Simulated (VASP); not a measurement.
## HfS2: single point with PBE

Crystal: HfS2.

```
CELL_PARAMETERS angstrom
3.55466 0.00000 0.00000
-1.77733 3.07842 0.00000
0.00000 0.00000 6.84203
ATOMIC_POSITIONS crystal
Hf 0.00000 0.00000 0.00000
S 0.66667 0.33333 0.78862
S 0.33333 0.66667 0.21138
```

This cell differs from its parent crystal: atoms displaced along a vibrational mode, the cell strained.

| Quantity | Value |
| --- | --- |
| Program | VASP 6.6.1 |
| Task | single point |
| Functional | PBE |
| Potentials or basis | VASP PAW PBE potentials, release 64 (Hf_pv, S) |
| Cutoff | 500 eV |
| k mesh | 9 × 9 × 4 |
| Occupations | gaussian, width 0.05 eV |
| Spin | no spin polarisation |

| Quantity | Value |
| --- | --- |
| Pressure | 4.7 GPa |
| Largest force | 0.497 eV/Å |
| Band gap on the k mesh | 1.07 eV (least direct gap 2.05 eV) |

Forces on the atoms (eV/Å):
```
Hf   0.000  0.000  0.000
S    0.000  0.000 -0.497
S    0.000  0.000  0.497
```

Stress tensor (GPa, compression positive):
```
5.53 0.00 0.00
0.00 5.53 0.00
0.00 0.00 3.04
```

Levels at points of the mesh, in eV from the valence-band top:
| k point | band 7 | band 8 | band 9 | band 10 | band 11 | band 12 | band 13 | band 14 | band 15 | band 16 |
| --- | --- | --- | --- | --- | --- | --- | --- | --- | --- | --- |
| (0.00, 0.00, 0.00) | -2.73 | -2.73 | -0.71 | 0.00 | 0.00 | 2.05 | 2.05 | 2.59 | 5.46 | 5.79 |
| (0.00, 0.00, 0.50) | -2.73 | -2.73 | -1.44 | -0.02 | -0.02 | 2.04 | 2.04 | 2.92 | 5.87 | 5.87 |

It took 26 s on 1 thread of Intel(R) Xeon(R) 6975P-C (Granite Rapids) (shared host), peak memory 0.21 GiB.

Caveat: the cell differs from its parent crystal (atoms displaced along a vibrational mode, the cell strained); the cell stands under pressure; spin-orbit coupling is left out, which moves the levels of the heavy elements; an odd mesh through Γ misses points on the zone boundary, where band edges can lie; this functional lacks dispersion, which binds the layers, so the pressure and a relaxed spacing across them are unreliable.
